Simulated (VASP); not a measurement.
## Pt8CO: single point with PBE+D3(BJ)

The system is Pt8CO, a slab with vacuum.

```
Pt C O
1.0
     5.54372    0.00000    0.00000
     0.00000    5.54372    0.00000
     0.00000    0.00000   22.38000
Pt C O
16 2 2
Direct
  0.25000 0.25000 0.11171
  0.75000 0.25000 0.11171
  0.25000 0.75000 0.11171
  0.75000 0.75000 0.11171
  0.00000 0.00000 0.19929
  0.50000 0.00000 0.19929
  0.00000 0.50000 0.19929
  0.50000 0.50000 0.19929
  0.25007 0.24995 0.28768
  0.75006 0.25004 0.28766
  0.25009 0.75005 0.28765
  0.75007 0.74991 0.28764
  0.00044 0.00025 0.38402
  0.50030 0.99992 0.37182
  0.00016 0.50006 0.37182
  0.50015 0.49982 0.38405
  0.99886 0.99788 0.46584
  0.50054 0.50128 0.46586
  0.99802 0.99615 0.51734
  0.50100 0.50230 0.51737
```

- Program: VASP 6.6.1
- Task: single point
- Functional: PBE
- Dispersion: D3(BJ)
- Potentials or basis: VASP PAW PBE potentials, release 64 (Pt, C, O)
- Cutoff: 520 eV
- k mesh: 2 × 2 × 1
- Occupations: methfessel-paxton, width 0.1 eV
- Spin: no spin polarisation

```yaml
Largest_force: 0.791 eV/Å
Band_gap_on_the_k_mesh: zero (bands 90 and 91 overlap by 0.42 eV)
Dispersion_energy_per_atom: -0.468 eV
```

Forces on the atoms (eV/Å):
```
Pt  -0.001  0.000 -0.252
Pt   0.000  0.000 -0.254
Pt   0.000  0.000 -0.255
Pt   0.000  0.000 -0.257
Pt   0.000  0.000 -0.459
Pt   0.001  0.000 -0.018
Pt   0.002 -0.001 -0.019
Pt  -0.001 -0.001 -0.460
Pt   0.000  0.001  0.164
Pt   0.002 -0.002  0.165
Pt   0.000 -0.002  0.166
Pt  -0.001  0.003  0.165
Pt  -0.005 -0.004 -0.324
Pt   0.000 -0.001  0.712
Pt   0.000  0.002  0.712
Pt  -0.001  0.002 -0.327
C    0.008  0.009 -0.520
C   -0.001 -0.007 -0.520
O   -0.005 -0.006  0.791
O    0.000  0.004  0.791
```

Levels at points of the mesh, in eV from the Fermi level:
```tsv
k point	band 88	band 89	band 90	band 91	band 92	band 93
(0.00, 0.00, 0.00)	0.06	0.06	0.30	0.51	0.54	0.64
(0.50, 0.00, 0.00)	-0.19	-0.13	-0.13	0.04	0.04	0.06
(0.00, 0.50, 0.00)	-0.19	-0.13	-0.13	0.04	0.04	0.06
(0.50, 0.50, 0.00)	-0.92	-0.40	-0.40	-0.12	-0.12	0.09
```

Wall time 18 min on 1 thread of Intel(R) Xeon(R) Platinum 8559C (Emerald Rapids), with other jobs on the host, peak memory 0.72 GiB.

Caveat: the k points lie up to 0.57 Å⁻¹ apart; spin-orbit coupling is left out, which moves the levels of the heavy elements.
